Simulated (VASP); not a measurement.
# ZrO2 (Fm-3m) in VASP: settings compared

Aim: see how the results for ZrO2 move with the level of theory and the settings. Levels: LDA, PBEsol, r2SCAN. Tasks: single point.

All numbers are computed with VASP 6.6.1; they aren't measurements. Logs are shortened: lines on timing, memory, paths and dates and some standing lists are left out, and cuts for length are marked.

### Step 1. The cell of the first run

Symmetry: Fm-3m, No. 225, cubic system. The conventional cell has a = 5.090 Å, b = 5.090 Å, c = 5.090 Å, α = 90.00°, β = 90.00°, γ = 90.00°. Zr (site symmetry m-3m) has 8 O at 2.20 Å within 2.9 Å. Within 2.9 Å of O (site symmetry -43m) lie 4 Zr at 2.20 Å and 6 O at 2.55 Å.

### Step 2. Single point, LDA

File INCAR:

```
SYSTEM = ZrO2
  ALGO = Normal
  EDIFF = 1E-6
  ENCUT = 600
  GGA = CA
  GGA_COMPAT = .FALSE.
  ISIF = 2
  ISMEAR = -1
  LASPH = .TRUE.
  LCHARG = .FALSE.
  LREAL = .FALSE.
  LWAVE = .FALSE.
  NBANDS = 19
  NELM = 120
  PREC = Accurate
  SIGMA = 0.05
```

File KPOINTS:

```
k-points
0
G
  9 9 9
  0 0 0
```

File POSCAR:

```
ZrO2
1.0
    0.0000000000      2.5450727058      2.5450727058
    2.5450727058      0.0000000000      2.5450727058
    2.5450727058      2.5450727058      0.0000000000
Zr O
1 2
Direct
    0.0000000000      0.0000000000      0.0000000000
    0.7500000000      0.7500000000      0.7500000000
    0.2500000000      0.2500000000      0.2500000000
```

Potentials or basis: VASP PAW LDA potentials, release 64 (Zr_sv, O).

The run is started by

```sh
> cat potpaw_LDA.64/Zr_sv/POTCAR potpaw_LDA.64/O/POTCAR > POTCAR
> mpirun -np 1 vasp_std > vasp.out
```

OUTCAR:

```text
SYSTEM = ZrO2
   EDIFF = 1E-6
   ENCUT = 600
   GGA = CA
   ISIF = 2
   ISMEAR = -1
   LASPH = .TRUE.
   LREAL = .FALSE.
   NELM = 120
   PREC = Accurate

 ion  position               nearest neighbor table
   1  0.000  0.000  0.000-   2 2.20   2 2.20   2 2.20   2 2.20   3 2.20   3 2.20   3 2.20   3 2.20

   2  0.750  0.750  0.750-   1 2.20   1 2.20   1 2.20   1 2.20
   3  0.250  0.250  0.250-   1 2.20   1 2.20   1 2.20   1 2.20

  LATTYP: Found a face centered cubic cell.
 ALAT       =     5.0901454116

  Lattice vectors:

 A1 = (   0.0000000000,   2.5450727058,   2.5450727058)
 A2 = (   2.5450727058,   0.0000000000,   2.5450727058)
 A3 = (   2.5450727058,   2.5450727058,   0.0000000000)

Analysis of symmetry for initial positions (statically):
=====================================================================
 Subroutine PRICEL returns:
 Original cell was already a primitive cell.

 Routine SETGRP: Setting up the symmetry group for a
 face centered cubic supercell.

 Subroutine GETGRP returns: Found 48 space group operations
 (whereof 48 operations were pure point group operations)
 out of a pool of 48 trial point group operations.

The static configuration has the point symmetry O_h .

Analysis of symmetry for dynamics (positions and initial velocities):
=====================================================================
 Subroutine PRICEL returns:
 Original cell was already a primitive cell.

 Routine SETGRP: Setting up the symmetry group for a
 face centered cubic supercell.

 Subroutine GETGRP returns: Found 48 space group operations
 (whereof 48 operations were pure point group operations)
 out of a pool of 48 trial point group operations.

The dynamic configuration has the point symmetry O_h .

 Subroutine INISYM returns: Found 48 space group operations
 (whereof 48 operations are pure point group operations),
 and found     1 'primitive' translations

----------------------------------------------------------------------------------------

                                     Primitive cell

  volume of cell :      32.9709

  direct lattice vectors                    reciprocal lattice vectors
     0.000000000  2.545072706  2.545072706    -0.196458042  0.196458042  0.196458042
     2.545072706  0.000000000  2.545072706     0.196458042 -0.196458042  0.196458042
     2.545072706  2.545072706  0.000000000     0.196458042  0.196458042 -0.196458042

  length of vectors
     3.599276338  3.599276338  3.599276338     0.340275310  0.340275310  0.340275310

  position of ions in fractional coordinates (direct lattice)
     0.000000000  0.000000000  0.000000000
     0.750000000  0.750000000  0.750000000
     0.250000000  0.250000000  0.250000000

  ion indices of the primitive-cell ions
   primitive index   ion index
                 1           1
                 2           2
                 3           3

----------------------------------------------------------------------------------------

 KPOINTS: k-points

Automatic generation of k-mesh.
 Grid dimensions read from file:
 generate k-points for:    9    9    9

 Generating k-lattice:

  Cartesian coordinates                     Fractional coordinates (reciprocal lattice)
    -0.021828671  0.021828671  0.021828671     0.111111111  0.000000000  0.000000000
     0.021828671 -0.021828671  0.021828671     0.000000000  0.111111111  0.000000000
     0.021828671  0.021828671 -0.021828671     0.000000000  0.000000000  0.111111111

  Length of vectors
     0.037808368  0.037808368  0.037808368

  Shift w.r.t. Gamma in fractional coordinates (k-lattice)
     0.000000000  0.000000000  0.000000000

 Subroutine IBZKPT returns following result:
 ===========================================

 Found     35 irreducible k-points:

 Following reciprocal coordinates:
            Coordinates               Weight
  0.000000  0.000000  0.000000      1.000000
  0.111111  0.000000  0.000000      8.000000
  0.222222  0.000000  0.000000      8.000000
  0.333333  0.000000  0.000000      8.000000
  0.444444  0.000000  0.000000      8.000000
  0.111111  0.111111  0.000000      6.000000
[... 16 lines left out ...]
 -0.333333  0.333333  0.000000     12.000000
  0.444444  0.444444  0.000000      6.000000
 [... further k-points ...]
   k-points           NKPTS =     35   k-points in BZ     NKDIM =     35   number of bands    NBANDS=     19
   number of dos      NEDOS =    301   number of ions     NIONS =      3
   total plane-waves  NPLWV =  27000
   dimension x,y,z NGX =    30 NGY =   30 NGZ =   30
   dimension x,y,z NGXF=    60 NGYF=   60 NGZF=   60
   ions per type =               1   2
   NGX,Y,Z   is equivalent  to a cutoff of  13.86, 13.86, 13.86 a.u.
   NGXF,Y,Z  is equivalent  to a cutoff of  27.71, 27.71, 27.71 a.u.
 SYSTEM =  ZrO2
   PREC   = accura    normal or accurate (medium, high low for compatibility)
   ISTART =      0    job   : 0-new  1-cont  2-samecut
   ICHARG =      2    charge: 1-file 2-atom 10-const
   ISPIN  =      1    spin polarized calculation?
   LNONCOLLINEAR =      F non collinear calculations
   LSORBIT =      F    spin-orbit coupling
   LASPH  =      T    aspherical Exc in radial PAW
   ENCUT  =  600.0 eV  44.10 Ry    6.64 a.u.   7.19  7.19  7.19*2*pi/ulx,y,z
   NELM   =    120;   NELMIN=  2; NELMDL= -5     # of ELM steps
   EDIFF  = 0.1E-05   stopping-criterion for ELM
   LREAL  =      F    real-space projection
   EDIFFG = 0.1E-04   stopping-criterion for IOM
   NSW    =      0    number of steps for IOM
   IBRION =     -1    ionic relax: 0-MD 1-quasi-New 2-CG
   NFREE  =      0    steps in history (QN), initial steepest desc. (CG)
   ISIF   =      2    stress and relaxation
   ISYM   =      2    0-nonsym 1-usesym 2-fastsym
   POTIM  = 0.5000    time-step for ionic-motion
   TEBEG  =    0.0;   TEEND  =   0.0 temperature during run
   PSTRESS=    0.0 pullay stress
   NELECT =      24.0000    total number of electrons
   NUPDOWN=      -1.0000    fix difference up-down
   EMIN   =  10.00;   EMAX   =-10.00  energy-range for DOS
   EFERMI =   0.00;   METHOD = LEGACY
   ISMEAR =    -1;   SIGMA  =   0.05  broadening in eV -4-tet -1-fermi 0-gaus
   EFERMI_NEDOS =   21; number of points for ismear=-14 and -15
   IALGO  =     38    algorithm
   IMIX   =      4    mixing-type and parameters
     AMIX     =   0.40;   BMIX     =  1.00
     AMIX_MAG =   1.60;   BMIX_MAG =  1.00
  volume/ion in A,a.u.               =      10.99        74.17
  Fermi-wavevector in a.u.,A,eV,Ry     =   1.472657  2.782919 29.507224  2.168720
  Thomas-Fermi vector in A             =   2.587645
   LORBIT       =      0    0 simple, 1 ext, 2 COOP (PROOUT), +10 PAW based schemes
   GGA     = CA    functional components
   LHFCALC =     F    Hartree Fock is set to
   AEXX    =    0.0000 exact exchange contribution
   IVDW    =     0    specifies the selected vdW correction
   LEPSILON=     F    determine dielectric tensor
   LRPA    =     F    only Hartree local field effects (RPA)
 non-spin polarized calculation
  energy-cutoff  :      600.00
  volume of cell :       32.97
 maximum number of plane-waves:      1114
 NGX is ok and might be reduce to    30
   NGX = 15   NGY = 15   NGZ = 15

 number of electron      23.9999995 magnetization

 Free energy of the ion-electron system (eV)
  ---------------------------------------------------
  ext. energy  EPLUGINS =         0.00000000
  ---------------------------------------------------
  free energy    TOTEN  =       -31.34287683 eV

  energy without entropy =      -31.34287683  energy(sigma->0) =      -31.34287683

 E-fermi :   8.0065     XC(G=0): -12.2758

 val. band max:        6.8873454759   @ k =  -0.4444   0.4444   0.0000
 cond. band min:      10.1697604824   @ k =   0.0000   0.0000   0.0000
 fundamental gap:      3.2824150065
 Fermi energy:         8.0065133986

 k-point     1 :       0.0000    0.0000    0.0000
  band No.  band energies     occupation
      1     -40.7961      2.00000
      2     -18.7829      2.00000
      3     -18.7829      2.00000
      4     -18.7829      2.00000
      5     -10.9860      2.00000
      6      -8.3160      2.00000
[... 11 lines left out ...]
     18      16.3307      0.00000
     19      21.0037      0.00000

 k-point     2 :       0.1111    0.0000    0.0000
  band No.  band energies     occupation
      1     -40.7904      2.00000
      2     -18.8749      2.00000
      3     -18.7916      2.00000
      4     -18.7916      2.00000
      5     -10.8068      2.00000
      6      -8.4499      2.00000
[... 11 lines left out ...]
     18      16.1417      0.00000
     19      20.7540      0.00000

 k-point     3 :       0.2222    0.0000    0.0000
  band No.  band energies     occupation
      1     -40.7760      2.00000
      2     -19.0941      2.00000
      3     -18.8133      2.00000
      4     -18.8133      2.00000
      5     -10.3877      2.00000
      6      -8.7210      2.00000
[... 11 lines left out ...]
     18      15.7519      0.00000
     19      20.1666      0.00000

 k-point     4 :       0.3333    0.0000    0.0000
  band No.  band energies     occupation
      1     -40.7595      2.00000
      2     -19.3242      2.00000
      3     -18.8377      2.00000
      4     -18.8377      2.00000
      5     -10.0510      2.00000
      6      -8.8369      2.00000
[... 407 lines left out ...]
     18      18.6450      0.00000
     19      21.4830      0.00000

 k-point    23 :      -0.3333    0.3333    0.0000
  band No.  band energies     occupation
      1     -40.7350      2.00000
      2     -19.2876      2.00000
      3     -19.2312      2.00000
      4     -18.9063      2.00000
      5      -9.3816      2.00000
      6      -9.0502      2.00000
[... 11 lines left out ...]
     18      18.2819      0.00000
     19      22.0080      0.00000

 k-point    24 :       0.4444    0.4444    0.0000
  band No.  band energies     occupation
      1     -40.7330      2.00000
      2     -19.5168      2.00000
      3     -18.9594      2.00000
      4     -18.9594      2.00000
      5      -9.5550      2.00000
      6      -8.8626      2.00000
[... 11 lines left out ...]
     18      18.9102      0.00000
     19      21.7188      0.00000

 [... further k-points ...]

------------------------ aborting loop because EDIFF is reached ----------------------------------------

  FORCE on cell =-STRESS in cart. coord.  units (eV):
  Direction    XX          YY          ZZ          XY          YZ          ZX
  --------------------------------------------------------------------------------------
  -------------------------------------------------------------------------------------
  Total       -1.8481624     -1.8481624     -1.8481624      0.0000000      0.0000000     -0.0000000
  in kB      -89.8090582    -89.8090582    -89.8090582      0.0000000      0.0000000     -0.0000000
  external PRESSURE =     -89.8090582 kB  Pullay stress =       0.0000000 kB

 VOLUME and BASIS-vectors are now :
 -----------------------------------------------------------------------------
  energy-cutoff  :      600.00
  volume of cell :       32.97
      direct lattice vectors                 reciprocal lattice vectors
     0.000000000  2.545072706  2.545072706    -0.196458042  0.196458042  0.196458042
     2.545072706  0.000000000  2.545072706     0.196458042 -0.196458042  0.196458042
     2.545072706  2.545072706  0.000000000     0.196458042  0.196458042 -0.196458042

 POSITION                                       TOTAL-FORCE (eV/Angst)
 -----------------------------------------------------------------------------------
      0.00000      0.00000      0.00000         0.000000      0.000000      0.000000
      3.81761      3.81761      3.81761         0.000000      0.000000     -0.000000
      1.27254      1.27254      1.27254        -0.000000     -0.000000      0.000000
 -----------------------------------------------------------------------------------
    total drift:                                0.000000     -0.000000      0.000000

  FREE ENERGIE OF THE ION-ELECTRON SYSTEM (eV)
  ---------------------------------------------------
  free  energy   TOTEN  =       -31.3428768283 eV

  energy  without entropy=      -31.3428768283  energy(sigma->0) =      -31.34287683
```

Run time: 48 s. Hardware: 1 thread of Intel Xeon 8259CL, shared host; peak memory 0.16 GiB.

Results:

```
Free energy            : -31.3429 eV
Pressure               : -9.0 GPa
Band gap on the k mesh : 3.28 eV (least direct gap 3.77 eV)
```

Caveat: the cell stands under tension; an odd mesh through Γ misses points on the zone boundary, where band edges can lie.

### Step 3. Single point, PBEsol

File INCAR:

```
PREC = Accurate ; ENCUT = 600
EDIFF = 1E-6 ; ISMEAR = -1
SIGMA = 0.05 ; LREAL = F
LASPH = T ; NELM = 120
ALGO = Normal ; ISIF = 2
LWAVE = F ; LCHARG = T
GGA = PS ; LELF = T
LVHAR = T ; NBANDS = 19
GGA_COMPAT = F
```

File KPOINTS:

```
Automatic mesh
0
Gamma
  9 9 9
```

POSCAR is that of step 2.

Potentials or basis: VASP PAW PBE potentials, release 64 (Zr_sv, O).

The run is started by

```sh
> cat potpaw_PBE.64/Zr_sv/POTCAR potpaw_PBE.64/O/POTCAR > POTCAR
> mpirun -np 1 vasp_std > vasp.out
```

OUTCAR:

```text
PREC = Accurate
   ENCUT = 600
   EDIFF = 1E-6
   ISMEAR = -1
   LREAL = F
   LASPH = T
   NELM = 120
   ISIF = 2
   GGA = PS

 ion  position               nearest neighbor table
   1  0.000  0.000  0.000-   2 2.20   2 2.20   2 2.20   2 2.20   3 2.20   3 2.20   3 2.20   3 2.20

   2  0.750  0.750  0.750-   1 2.20   1 2.20   1 2.20   1 2.20
   3  0.250  0.250  0.250-   1 2.20   1 2.20   1 2.20   1 2.20

  LATTYP: Found a face centered cubic cell.
 ALAT       =     5.0901454116

  Lattice vectors:
[... 719 lines left out ...]

  FORCE on cell =-STRESS in cart. coord.  units (eV):
  Direction    XX          YY          ZZ          XY          YZ          ZX
  --------------------------------------------------------------------------------------
  -------------------------------------------------------------------------------------
  Total       -0.7365578     -0.7365578     -0.7365578     -0.0000000      0.0000000      0.0000000
  in kB      -35.7920705    -35.7920705    -35.7920705     -0.0000000      0.0000000      0.0000000
  external PRESSURE =     -35.7920705 kB  Pullay stress =       0.0000000 kB

 VOLUME and BASIS-vectors are now :
 -----------------------------------------------------------------------------
  energy-cutoff  :      600.00
  volume of cell :       32.97
      direct lattice vectors                 reciprocal lattice vectors
     0.000000000  2.545072706  2.545072706    -0.196458042  0.196458042  0.196458042
     2.545072706  0.000000000  2.545072706     0.196458042 -0.196458042  0.196458042
     2.545072706  2.545072706  0.000000000     0.196458042  0.196458042 -0.196458042

 POSITION                                       TOTAL-FORCE (eV/Angst)
 -----------------------------------------------------------------------------------
      0.00000      0.00000      0.00000         0.000000      0.000000      0.000000
      3.81761      3.81761      3.81761         0.000000     -0.000000     -0.000000
      1.27254      1.27254      1.27254        -0.000000      0.000000      0.000000
 -----------------------------------------------------------------------------------
    total drift:                                0.000000     -0.000000      0.000000

  FREE ENERGIE OF THE ION-ELECTRON SYSTEM (eV)
  ---------------------------------------------------
  free  energy   TOTEN  =       -29.9254096013 eV

  energy  without entropy=      -29.9254096013  energy(sigma->0) =      -29.92540960
```

OSZICAR:

```text
N       E                     dE             d eps       ncg     rms          rms(c)
DAV:   1     0.198439770246E+03    0.19844E+03   -0.15398E+04  1330   0.144E+03
DAV:   2    -0.255605793469E+02   -0.22400E+03   -0.21774E+03  1635   0.362E+02
DAV:   3    -0.354455907660E+02   -0.98850E+01   -0.98250E+01  1840   0.730E+01
DAV:   4    -0.357786066647E+02   -0.33302E+00   -0.33218E+00  1841   0.100E+01
DAV:   5    -0.357827534553E+02   -0.41468E-02   -0.41457E-02  1593   0.121E+00    0.245E+01
DAV:   6    -0.300841240297E+02    0.56986E+01   -0.21054E+01  1403   0.376E+01    0.893E+00
DAV:   7    -0.299779042772E+02    0.10622E+00   -0.92754E-01  1569   0.755E+00    0.703E+00
DAV:   8    -0.299435188553E+02    0.34385E-01   -0.37313E-01  1483   0.559E+00    0.290E+00
DAV:   9    -0.299248285450E+02    0.18690E-01   -0.59028E-02  1470   0.219E+00    0.417E-01
DAV:  10    -0.299256030797E+02   -0.77453E-03   -0.49152E-03  1582   0.674E-01    0.337E-01
DAV:  11    -0.299253993149E+02    0.20376E-03   -0.75920E-04  1458   0.276E-01    0.397E-02
DAV:  12    -0.299254155832E+02   -0.16268E-04   -0.60323E-05  1646   0.574E-02    0.491E-02
DAV:  13    -0.299254090002E+02    0.65830E-05   -0.19388E-05  1594   0.359E-02    0.530E-03
DAV:  14    -0.299254096013E+02   -0.60109E-06   -0.22996E-06  1485   0.155E-02
   1 F= -.29925410E+02 E0= -.29925410E+02  d E =-.614168E-11
```

stdout:

```text
POSCAR found type information on POSCAR ZrO
 POSCAR found :  2 types and       3 ions
 scaLAPACK will be used
 -----------------------------------------------------------------------------
|                                                                             |
|                                                                             |
|     You enforced a specific xc type in the INCAR file but a different       |
|     I HOPE YOU KNOW WHAT YOU ARE DOING!                                     |
|                                                                             |
 -----------------------------------------------------------------------------

 LDA part: xc-table for (Slater+PW92), standard interpolation
 POSCAR, INCAR and KPOINTS ok, starting setup
 FFT: planning ... GRIDC
 FFT: planning ... GRID_SOFT
 FFT: planning ... GRID
 WAVECAR not read
 entering main loop
```

Wall time 57 s (1 thread of Intel Xeon 8259CL, shared host); peak memory 0.18 GiB.

Results:

```yaml
Free_energy: -29.9254 eV
Pressure: -3.6 GPa
Band_gap_on_the_k_mesh: 3.33 eV (least direct gap 3.82 eV)
```

Caveat: the cell stands under tension; the PAW data sets were made with another functional, which shifts forces and pressure a little; an odd mesh through Γ misses points on the zone boundary, where band edges can lie.

### Step 4. Single point, r2SCAN

POSCAR is that of step 3.

File INCAR.step1:

```
SYSTEM = ZrO2
ALGO = Normal
EDIFF = 1E-5
ENCUT = 660
GGA = PE
GGA_COMPAT = .FALSE.
ISMEAR = -1
LASPH = .TRUE.
LCHARG = .FALSE.
LREAL = .FALSE.
LWAVE = .TRUE.
NBANDS = 19
NELM = 120
PREC = Accurate
SIGMA = 0.05
```

File INCAR.step2:

```
SYSTEM = ZrO2
ALGO = Normal
EDIFF = 1E-6
ENCUT = 660
GGA_COMPAT = .FALSE.
ISIF = 2
ISMEAR = -1
ISTART = 1
LASPH = .TRUE.
LCHARG = .FALSE.
LMIXTAU = .TRUE.
LREAL = .FALSE.
LWAVE = .FALSE.
METAGGA = R2SCAN
NBANDS = 19
NELM = 120
PREC = Accurate
SIGMA = 0.05
```

File KPOINTS:

```
k-points
0
G
  9 9 9
  0 0 0
```

The run is started by

```sh
> cat potpaw_PBE.64/Zr_sv/POTCAR potpaw_PBE.64/O/POTCAR > POTCAR
> cp INCAR.step1 INCAR
> mpirun -np 1 vasp_std > vasp.out
> cp INCAR.step2 INCAR
> mpirun -np 1 vasp_std > vasp.out
```

Wall time 3.5 min (1 thread of Intel Xeon 8259CL, shared host); peak memory 0.19 GiB.

The run converged. Its results:

| Property | Result |
| --- | --- |
| Free energy | -45.8661 eV |
| Pressure | -0.1 GPa |
| Band gap on the k mesh | 3.93 eV (least direct gap 4.42 eV) |

Levels at points of the mesh, in eV from the valence-band top:
```tsv
k point	band 8	band 9	band 10	band 11	band 12	band 13	band 14	band 15	band 16	band 17
(0.00, 0.00, 0.00)	-5.26	-5.26	-0.50	-0.50	-0.50	3.93	3.93	7.23	10.02	10.02
```

Caveat: the PAW data sets were made with another functional, which shifts forces and pressure a little; an odd mesh through Γ misses points on the zone boundary, where band edges can lie.

### Step 5. Overview

| level | potentials or basis | cutoff (eV) | gap on the mesh (eV) | pressure (GPa) |
| --- | --- | --- | --- | --- |
| LDA | VASP PAW LDA potentials, release 64 (Zr_sv, O) | 600 | 3.28 | -9.0 |
| PBEsol | VASP PAW PBE potentials, release 64 (Zr_sv, O) | 600 | 3.33 | -3.6 |
| r2SCAN | VASP PAW PBE potentials, release 64 (Zr_sv, O) | 660 | 3.93 | -0.1 |

Alike in all rows: task single point; no spin polarisation; cell as given; k mesh 9 × 9 × 9; smearing fermi-dirac 0.05 eV.

Caveats: an odd mesh through Γ misses points on the zone boundary, where band edges can lie; the cell stands under tension (at least some runs); the PAW data sets were made with another functional, which shifts forces and pressure a little (at least some runs).

Total energies depend on the potentials used, so only differences within one code and one set of settings carry meaning.
